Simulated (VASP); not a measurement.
# Zr8Si8Te8H: single point with PBEsol

Zr8Si8Te8H, a slab with vacuum:

```
Zr Si Te H
1.0
     7.38000    0.00000    0.00000
     0.00000    7.38000    0.00000
     0.00000    0.00000   19.36120
Zr Si Te H
8 8 8 1
Direct
  0.99747 0.25077 0.16016
  0.22548 0.00061 0.37722
  0.99747 0.74938 0.16015
  0.22906 0.50417 0.37391
  0.49760 0.25041 0.15614
  0.81937 0.00191 0.37194
  0.49761 0.74972 0.15613
  0.80466 0.50279 0.37519
  0.00000 0.00000 0.05165
  0.25000 0.25000 0.05165
  0.00000 0.50000 0.05165
  0.25000 0.75000 0.05165
  0.50000 0.00000 0.05165
  0.75000 0.25000 0.05165
  0.50000 0.50000 0.05165
  0.75000 0.75000 0.05165
  0.01618 0.25463 0.45788
  0.24707 0.00006 0.22941
  0.01449 0.75021 0.45887
  0.24990 0.50015 0.22766
  0.51735 0.24760 0.39031
  0.74395 0.00007 0.22538
  0.51854 0.75711 0.39479
  0.74559 0.50014 0.22916
  0.72725 0.00427 0.46262
```

```yaml
Program: VASP 6.6.1
Task: single point
Functional: PBEsol
Potentials_or_basis: VASP PAW PBE potentials, release 64 (Zr_sv, Si, Te, H)
Cutoff: 400 eV
k_mesh: 2 × 2 × 1
Occupations: fermi-dirac, width 0.15 eV
Spin: no spin polarisation
```

```
Largest force          : 0.244 eV/Å
Band gap on the k mesh : zero (an odd number of electrons rules out a gap without spin polarisation)
```

Forces on the atoms (eV/Å):
```
Zr   0.008 -0.035  0.001
Zr   0.213  0.018 -0.031
Zr   0.013  0.025  0.025
Zr   0.040 -0.031 -0.031
Zr   0.000 -0.016 -0.014
Zr  -0.184  0.001  0.137
Zr   0.001  0.022 -0.005
Zr   0.048 -0.002 -0.106
Si   0.013  0.007  0.049
Si  -0.243 -0.014  0.008
Si  -0.009 -0.001  0.078
Si  -0.238  0.014  0.003
Si  -0.040  0.000 -0.071
Si   0.141  0.022  0.003
Si   0.009  0.004 -0.074
Si   0.134 -0.022 -0.002
Te  -0.030  0.076  0.055
Te   0.037 -0.006  0.047
Te  -0.003 -0.071  0.064
Te  -0.053  0.009  0.005
Te   0.002  0.175  0.025
Te  -0.030 -0.009  0.001
Te  -0.018 -0.179  0.012
Te   0.071  0.013 -0.061
H    0.118  0.000 -0.117
```

Levels at points of the mesh, in eV from the Fermi level:
```tsv
k point	band 86	band 87	band 88	band 89	band 90	band 91
(0.00, 0.00, 0.00)	-0.15	-0.14	0.02	0.23	0.26	0.37
(0.50, 0.00, 0.00)	-0.56	-0.52	-0.50	-0.39	-0.30	-0.10
(0.00, 0.50, 0.00)	-0.54	-0.52	-0.16	-0.08	0.13	0.24
(0.50, 0.50, 0.00)	-0.05	-0.03	0.06	0.06	0.08	0.10
```

It took 29 min on 1 thread of Intel Xeon 8259CL, with other jobs on the host, peak memory 0.78 GiB.

Caveat: the k points lie up to 0.43 Å⁻¹ apart, too coarse for converged energies and pressures of a metal; the PAW data sets were made with another functional, which shifts forces and pressure a little; spin-orbit coupling is left out, which moves the levels of the heavy elements.
